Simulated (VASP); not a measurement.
MgO, 2 atoms in the cell. Symmetry: Fm-3m, No. 225, cubic system. Conventional cell: a = 4.327 Å, b = 4.327 Å, c = 4.327 Å, α = 90.00°, β = 90.00°, γ = 90.00°. Within 2.9 Å of Mg (site symmetry m-3m) lie 6 O at 2.16 Å. O (site symmetry m-3m) has 6 Mg at 2.16 Å within 2.9 Å. 

- Program: VASP 6.6.1
- Task: single point
- Functional: r2SCAN
- Potentials or basis: VASP PAW PBE potentials, release 64 (Mg_sv, O)
- Cutoff: 920 eV
- k mesh: 8 × 8 × 8
- Occupations: gaussian, width 0.01 eV
- Spin: no spin polarisation
- Dipole correction: no
- Further INCAR settings: ALGO = Normal; EDIFF = 1e-06; NBANDS = 15

Potentials or basis: VASP PAW PBE potentials, release 64 (Mg_sv, O).

Launch:

```sh
$ cat potpaw_PBE.64/Mg_sv/POTCAR potpaw_PBE.64/O/POTCAR > POTCAR
$ cp INCAR.step1 INCAR
$ mpirun -np 1 vasp_std > vasp.out
$ cp INCAR.step2 INCAR
$ mpirun -np 1 vasp_std > vasp.out
```

Hardware: 1 thread of AMD EPYC 7R13 Processor (Zen 3), with other jobs on the host.

**Question.** How long does it take, and how much memory?

**Answer.** Run time: 64 s on 1 thread of AMD EPYC 7R13 Processor (Zen 3), with other jobs on the host, peak memory 0.15 GiB. Counts: k points 29.
